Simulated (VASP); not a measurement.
# HfB2N4 (P-3m1) in VASP: single point with PBE

Aim: the single point of HfB2N4 with PBE.

Everything below comes from runs of VASP 6.6.1. Logs are shortened: lines on timing, memory, paths and dates and some standing lists are left out, and cuts for length are marked.

**1. The cell of the first run**

Symmetry: P-3m1, No. 164, trigonal system. Conventional cell: a = 2.949 Å, b = 2.949 Å, c = 8.084 Å, α = 90.00°, β = 90.00°, γ = 120.00°. Hf (site symmetry -3m) has 6 N at 2.12 Å within 2.8 Å. Within 1.9 Å of B (site symmetry 3m) lie 4 N at 1.45 to 1.80 Å. N (site symmetry 3m) has 1 B at 1.45 Å within 1.9 Å. N (site symmetry 3m) has 1 N at 1.52 Å and 3 B at 1.80 Å within 2.0 Å.

**2. Single point, PBE**

Input file INCAR:

```
SYSTEM = HfB2N4
PREC = Accurate
ENCUT = 600
EDIFF = 1E-6
ISMEAR = 0
SIGMA = 0.2
LREAL = .False.
LASPH = .True.
NELM = 120
ALGO = Normal
ISIF = 2
LWAVE = .False.
LCHARG = .True.
GGA = PE
LELF = .True.
LVHAR = .True.
NBANDS = 27
GGA_COMPAT = .False.
```

Input file KPOINTS:

```
Automatic mesh
0
Gamma
  6 6 2
  0 0 0
```

Input file POSCAR:

```
HfB2N4
1.0
    2.9492856301      0.0000000000      0.0000000000
   -1.4746428151      2.5541562787      0.0000000000
    0.0000000000      0.0000000000      8.0841849153
Hf B N
1 2 4
Direct
    0.0000000000      0.0000000000      0.0000000000
    0.3333333333      0.6666666667      0.3349099747
    0.6666666667      0.3333333333      0.6650900253
    0.3333333333      0.6666666667      0.1556637610
    0.0000000000      0.0000000000      0.4061592194
    0.0000000000      0.0000000000      0.5938407806
    0.6666666667      0.3333333333      0.8443362390
```

Potentials or basis: VASP PAW PBE potentials, release 64 (Hf_pv, B, N).

Run with:

```sh
$ cat potpaw_PBE.64/Hf_pv/POTCAR potpaw_PBE.64/B/POTCAR potpaw_PBE.64/N/POTCAR > POTCAR
$ mpirun -np 1 vasp_std > vasp.out
```

OUTCAR:

```text
SYSTEM = HfB2N4
   PREC = Accurate
   ENCUT = 600
   EDIFF = 1E-6
   ISMEAR = 0
   LREAL = .False.
   LASPH = .True.
   NELM = 120
   ISIF = 2
   GGA = PE

 ion  position               nearest neighbor table
   1  0.000  0.000  0.000-   4 2.12   7 2.12   7 2.12   4 2.12   7 2.12   4 2.12
   2  0.333  0.667  0.335-   4 1.45   5 1.80   5 1.80   5 1.80
   3  0.667  0.333  0.665-   7 1.45   6 1.80   6 1.80   6 1.80
   4  0.333  0.667  0.156-   2 1.45   1 2.12   1 2.12   1 2.12
   5  0.000  0.000  0.406-   6 1.52   2 1.80   2 1.80   2 1.80
   6  0.000  0.000  0.594-   5 1.52   3 1.80   3 1.80   3 1.80
   7  0.667  0.333  0.844-   3 1.45   1 2.12   1 2.12   1 2.12

  LATTYP: Found a hexagonal cell.
 ALAT       =     2.9492856301
 C/A-ratio  =     2.7410654407

  Lattice vectors:

 A1 = (   2.9492856301,   0.0000000000,   0.0000000000)
 A2 = (  -1.4746428151,   2.5541562787,   0.0000000000)
 A3 = (   0.0000000000,   0.0000000000,   8.0841849153)

Analysis of symmetry for initial positions (statically):
=====================================================================
 Subroutine PRICEL returns:
 Original cell was already a primitive cell.

 Routine SETGRP: Setting up the symmetry group for a
 hexagonal supercell.

 Subroutine GETGRP returns: Found 12 space group operations
 (whereof 12 operations were pure point group operations)
 out of a pool of 24 trial point group operations.

The static configuration has the point symmetry D_3d.

Analysis of symmetry for dynamics (positions and initial velocities):
=====================================================================
 Subroutine PRICEL returns:
 Original cell was already a primitive cell.

 Routine SETGRP: Setting up the symmetry group for a
 hexagonal supercell.

 Subroutine GETGRP returns: Found 12 space group operations
 (whereof 12 operations were pure point group operations)
 out of a pool of 24 trial point group operations.

The dynamic configuration has the point symmetry D_3d.

 Subroutine INISYM returns: Found 12 space group operations
 (whereof 12 operations are pure point group operations),
 and found     1 'primitive' translations

----------------------------------------------------------------------------------------

                                     Primitive cell

  volume of cell :      60.8977

  direct lattice vectors                    reciprocal lattice vectors
     2.949285630  0.000000000  0.000000000     0.339065159  0.195759361  0.000000000
    -1.474642815  2.554156279  0.000000000     0.000000000  0.391518721  0.000000000
     0.000000000  0.000000000  8.084184915     0.000000000  0.000000000  0.123698309

  length of vectors
     2.949285630  2.949285630  8.084184915     0.391518721  0.391518721  0.123698309

  position of ions in fractional coordinates (direct lattice)
     0.000000000  0.000000000  0.000000000
     0.333333333  0.666666667  0.334909975
     0.666666667  0.333333333  0.665090025
     0.333333333  0.666666667  0.155663761
     0.000000000  0.000000000  0.406159219
     0.000000000  0.000000000  0.593840781
     0.666666667  0.333333333  0.844336239

  ion indices of the primitive-cell ions
   primitive index   ion index
                 1           1
                 2           2
                 3           3
                 4           4
                 5           5
                 6           6
                 7           7

----------------------------------------------------------------------------------------

 KPOINTS: Automatic mesh

Automatic generation of k-mesh.
 Grid dimensions read from file:
 generate k-points for:    6    6    2

 Generating k-lattice:

  Cartesian coordinates                     Fractional coordinates (reciprocal lattice)
     0.056510860  0.032626560  0.000000000     0.166666667  0.000000000  0.000000000
     0.000000000  0.065253120  0.000000000     0.000000000  0.166666667  0.000000000
     0.000000000  0.000000000  0.061849154     0.000000000  0.000000000  0.500000000

  Length of vectors
     0.065253120  0.065253120  0.061849154

  Shift w.r.t. Gamma in fractional coordinates (k-lattice)
     0.000000000  0.000000000  0.000000000

 Subroutine IBZKPT returns following result:
 ===========================================

 Found     14 irreducible k-points:

 Following reciprocal coordinates:
            Coordinates               Weight
  0.000000  0.000000  0.000000      1.000000
  0.166667  0.000000  0.000000      6.000000
  0.333333  0.000000  0.000000      6.000000
  0.500000  0.000000  0.000000      3.000000
  0.166667  0.166667  0.000000      6.000000
  0.333333  0.166667  0.000000     12.000000
  0.333333  0.333333  0.000000      2.000000
  0.000000  0.000000  0.500000      1.000000
  0.166667  0.000000  0.500000      6.000000
  0.333333  0.000000  0.500000      6.000000
  0.500000  0.000000  0.500000      3.000000
  0.166667  0.166667  0.500000      6.000000
  0.333333  0.166667  0.500000     12.000000
  0.333333  0.333333  0.500000      2.000000
   k-points           NKPTS =     14   k-points in BZ     NKDIM =     14   number of bands    NBANDS=     27
   number of dos      NEDOS =    301   number of ions     NIONS =      7
   total plane-waves  NPLWV =  40320
   dimension x,y,z NGX =    24 NGY =   24 NGZ =   70
   dimension x,y,z NGXF=    48 NGYF=   48 NGZF=  140
   ions per type =               1   2   4
   NGX,Y,Z   is equivalent  to a cutoff of  13.53, 13.53, 14.40 a.u.
   NGXF,Y,Z  is equivalent  to a cutoff of  27.06, 27.06, 28.79 a.u.
 SYSTEM =  HfB2N4
   PREC   = accura    normal or accurate (medium, high low for compatibility)
   ISTART =      0    job   : 0-new  1-cont  2-samecut
   ICHARG =      2    charge: 1-file 2-atom 10-const
   ISPIN  =      1    spin polarized calculation?
   LNONCOLLINEAR =      F non collinear calculations
   LSORBIT =      F    spin-orbit coupling
   LASPH  =      T    aspherical Exc in radial PAW
   ENCUT  =  600.0 eV  44.10 Ry    6.64 a.u.   5.89  5.89 16.15*2*pi/ulx,y,z
   NELM   =    120;   NELMIN=  2; NELMDL= -5     # of ELM steps
   EDIFF  = 0.1E-05   stopping-criterion for ELM
   LREAL  =      F    real-space projection
   EDIFFG = 0.1E-04   stopping-criterion for IOM
   NSW    =      0    number of steps for IOM
   IBRION =     -1    ionic relax: 0-MD 1-quasi-New 2-CG
   NFREE  =      0    steps in history (QN), initial steepest desc. (CG)
   ISIF   =      2    stress and relaxation
   ISYM   =      2    0-nonsym 1-usesym 2-fastsym
   POTIM  = 0.5000    time-step for ionic-motion
   TEBEG  =    0.0;   TEEND  =   0.0 temperature during run
   PSTRESS=    0.0 pullay stress
   NELECT =      36.0000    total number of electrons
   NUPDOWN=      -1.0000    fix difference up-down
   EMIN   =  10.00;   EMAX   =-10.00  energy-range for DOS
   EFERMI =   0.00;   METHOD = LEGACY
   ISMEAR =     0;   SIGMA  =   0.20  broadening in eV -4-tet -1-fermi 0-gaus
   EFERMI_NEDOS =   21; number of points for ismear=-14 and -15
   IALGO  =     38    algorithm
   IMIX   =      4    mixing-type and parameters
     AMIX     =   0.40;   BMIX     =  1.00
     AMIX_MAG =   1.60;   BMIX_MAG =  1.00
  volume/ion in A,a.u.               =       8.70        58.71
  Fermi-wavevector in a.u.,A,eV,Ry     =   1.373964  2.596416 25.684782  1.887778
  Thomas-Fermi vector in A             =   2.499434
   LORBIT       =      0    0 simple, 1 ext, 2 COOP (PROOUT), +10 PAW based schemes
   GGA     = PE    functional components
   LHFCALC =     F    Hartree Fock is set to
   AEXX    =    0.0000 exact exchange contribution
   IVDW    =     0    specifies the selected vdW correction
   LEPSILON=     F    determine dielectric tensor
   LRPA    =     F    only Hartree local field effects (RPA)
 non-spin polarized calculation
 Gauss-broadening in eV      SIGMA  =   0.20
  energy-cutoff  :      600.00
  volume of cell :       60.90
 maximum number of plane-waves:      2056
 NGX is ok and might be reduce to    24

 number of electron      36.0000007 magnetization

 Free energy of the ion-electron system (eV)
  ---------------------------------------------------
  ext. energy  EPLUGINS =         0.00000000
  ---------------------------------------------------
  free energy    TOTEN  =       -60.59499692 eV

  energy without entropy =      -60.58801706  energy(sigma->0) =      -60.59150699

 E-fermi :   6.2361     XC(G=0): -11.9439

 val. band max:        6.2012101957   @ k =   0.0000   0.0000   0.5000
 cond. band min:       6.3232342553   @ k =   0.5000   0.0000   0.5000
 fundamental gap:      0.1220240596
 Fermi energy:         6.2360892637

 k-point     1 :       0.0000    0.0000    0.0000
  band No.  band energies     occupation
      1     -24.1084      2.00000
      2     -23.4118      2.00000
      3     -23.4118      2.00000
      4     -13.7747      2.00000
      5     -10.1917      2.00000
      6     -10.0503      2.00000
[... 19 lines left out ...]
     26      12.3071      0.00000
     27      13.2105      0.00000

 k-point     2 :       0.1667    0.0000    0.0000
  band No.  band energies     occupation
      1     -24.0210      2.00000
      2     -23.8159      2.00000
      3     -23.4934      2.00000
      4     -13.4607      2.00000
      5      -9.8200      2.00000
      6      -9.7117      2.00000
[... 19 lines left out ...]
     26      12.7174      0.00000
     27      13.5698      0.00000

 k-point     3 :       0.3333    0.0000    0.0000
  band No.  band energies     occupation
      1     -24.5510      2.00000
      2     -23.8356      2.00000
      3     -23.6524      2.00000
      4     -12.7152      2.00000
      5      -9.3848      2.00000
      6      -8.7862      2.00000
[... 19 lines left out ...]
     26      13.9963      0.00000
     27      14.8037      0.00000

 k-point     4 :       0.5000    0.0000    0.0000
  band No.  band energies     occupation
      1     -24.8862      2.00000
      2     -23.7410      2.00000
      3     -23.7299      2.00000
      4     -12.2482      2.00000
      5      -9.2350      2.00000
      6      -8.3159      2.00000
[... 19 lines left out ...]
     26      14.6442      0.00000
     27      15.0234      0.00000

 k-point     5 :       0.1667    0.1667    0.0000
  band No.  band energies     occupation
      1     -24.3026      2.00000
      2     -23.8883      2.00000
      3     -23.6907      2.00000
      4     -12.9235      2.00000
      5      -9.4280      2.00000
      6      -9.0527      2.00000
[... 19 lines left out ...]
     26      13.2217      0.00000
     27      13.7712      0.00000

 k-point     6 :       0.3333    0.1667    0.0000
  band No.  band energies     occupation
      1     -24.7057      2.00000
      2     -23.9455      2.00000
      3     -23.7416      2.00000
      4     -12.2665      2.00000
      5      -9.0406      2.00000
      6      -8.4351      2.00000
[... 144 lines left out ...]
      1     -24.8862      2.00000
      2     -23.7410      2.00000
      3     -23.7299      2.00000
      4     -12.2423      2.00000
      5      -9.3355      2.00000
      6      -8.1159      2.00000
[... 19 lines left out ...]
     26      14.5036      0.00000
     27      15.3189      0.00000

 k-point    12 :       0.1667    0.1667    0.5000
  band No.  band energies     occupation
      1     -24.3026      2.00000
      2     -23.8883      2.00000
      3     -23.6907      2.00000
      4     -12.9135      2.00000
      5      -9.6278      2.00000
      6      -8.8425      2.00000
[... 19 lines left out ...]
     26      13.4277      0.00000
     27      13.8936      0.00000

 k-point    13 :       0.3333    0.1667    0.5000
  band No.  band energies     occupation
      1     -24.7057      2.00000
      2     -23.9455      2.00000
      3     -23.7416      2.00000
      4     -12.2629      2.00000
      5      -9.0471      2.00000
      6      -8.4531      2.00000
[... 19 lines left out ...]
     26      14.4283      0.00000
     27      15.3482      0.00000

 k-point    14 :       0.3333    0.3333    0.5000
  band No.  band energies     occupation
      1     -24.4440      2.00000
      2     -24.4440      2.00000
      3     -23.6971      2.00000
      4     -12.0228      2.00000
      5      -8.5516      2.00000
      6      -8.5516      2.00000
[... 19 lines left out ...]
     26      14.3104      0.00000
     27      15.2751      0.00000

------------------------ aborting loop because EDIFF is reached ----------------------------------------

  FORCE on cell =-STRESS in cart. coord.  units (eV):
  Direction    XX          YY          ZZ          XY          YZ          ZX
  --------------------------------------------------------------------------------------
  -------------------------------------------------------------------------------------
  Total       -0.4047230     -0.4047230     -0.6060262      0.0000000      0.0000000     -0.0000000
  in kB      -10.6479974    -10.6479974    -15.9441522      0.0000000      0.0000000     -0.0000000
  external PRESSURE =     -12.4133823 kB  Pullay stress =       0.0000000 kB

 VOLUME and BASIS-vectors are now :
 -----------------------------------------------------------------------------
  energy-cutoff  :      600.00
  volume of cell :       60.90
      direct lattice vectors                 reciprocal lattice vectors
     2.949285630  0.000000000  0.000000000     0.339065159  0.195759361  0.000000000
    -1.474642815  2.554156279  0.000000000     0.000000000  0.391518721  0.000000000
     0.000000000  0.000000000  8.084184915     0.000000000  0.000000000  0.123698309

 POSITION                                       TOTAL-FORCE (eV/Angst)
 -----------------------------------------------------------------------------------
      0.00000      0.00000      0.00000        -0.000000      0.000000     -0.000000
     -0.00000      1.70277      2.70747         0.000000     -0.000000      0.019253
      1.47464      0.85139      5.37671        -0.000000      0.000000     -0.019253
     -0.00000      1.70277      1.25841         0.000000     -0.000000     -0.192551
      0.00000      0.00000      3.28347        -0.000000      0.000000     -0.011858
      0.00000      0.00000      4.80072        -0.000000     -0.000000      0.011858
      1.47464      0.85139      6.82577        -0.000000      0.000000      0.192551
 -----------------------------------------------------------------------------------
    total drift:                                0.000000     -0.000000     -0.000000

  FREE ENERGIE OF THE ION-ELECTRON SYSTEM (eV)
  ---------------------------------------------------
  free  energy   TOTEN  =       -60.5949969162 eV

  energy  without entropy=      -60.5880170580  energy(sigma->0) =      -60.59150699
```

Run time: 36 s. Hardware: 1 thread of Intel Xeon 8481C, shared host; peak memory 0.2 GiB.

Results:

- Free energy: -60.5950 eV
- Pressure: -1.2 GPa
- Largest force: 0.193 eV/Å
- Band gap on the k mesh: 0.12 eV (least direct gap 0.59 eV)

Forces in eV/Å, atoms in the order of the input:
```
Hf   0.000  0.000  0.000
B    0.000  0.000  0.019
B    0.000  0.000 -0.019
N    0.000  0.000 -0.193
N    0.000  0.000 -0.012
N    0.000  0.000  0.012
N    0.000  0.000  0.193
```

Stress tensor (GPa, compression positive):
```
-1.06  0.00  0.00
 0.00 -1.06  0.00
 0.00  0.00 -1.59
```

Caveat: spin-orbit coupling is left out, which moves the levels of the heavy elements. A k mesh can miss the band edges.
